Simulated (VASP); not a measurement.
Input of a VASP 6.6.1 run:

File INCAR:

```
  ALGO = Normal
  EDIFF = 1E-7
  ENCUT = 520
  GGA = PE
  ISIF = 2
  ISMEAR = -1
  LASPH = True
  LCHARG = True
  LELF = True
  LREAL = False
  LVHAR = True
  LWAVE = False
  NBANDS = 11
  NELM = 100
  PREC = Accurate
  SIGMA = 0.02
```

File KPOINTS:

```
k-points
0
Gamma
  10 10 10
```

POSCAR

```
BeS
1.0
    0.0898538628      2.4267878440      2.4267878440
    2.4267878440      0.0898538628      2.4267878440
    2.4267878440      2.4267878440      0.0898538628
Be S
1 1
Direct
    0.0021169931      0.0021169931      0.0021169931
    0.2478830069      0.2478830069      0.2478830069
```

Potentials or basis: VASP PAW PBE potentials, release 64 (Be, S).

Run with:

```sh
$ cat potpaw_PBE.64/Be/POTCAR potpaw_PBE.64/S/POTCAR > POTCAR
$ mpirun -np 1 vasp_std > vasp.out
```

Problem. Estimate the largest force.

Solution. 0.018 eV/Å.

Problem. Predict the pressure.

Solution. 7.7 GPa.

Forces on the atoms (eV/Å):
```
Be   0.010  0.010  0.010
S   -0.010 -0.010 -0.010
```

Caveat: the cell differs from its parent crystal (epitaxial 111 strain -4.0%).

Cost: the PBE single point behind this (2 atoms in its input) took 36 s of wall time on one MPI rank of Intel Xeon 6975P-C. The host was shared with other jobs, which can slow a run.
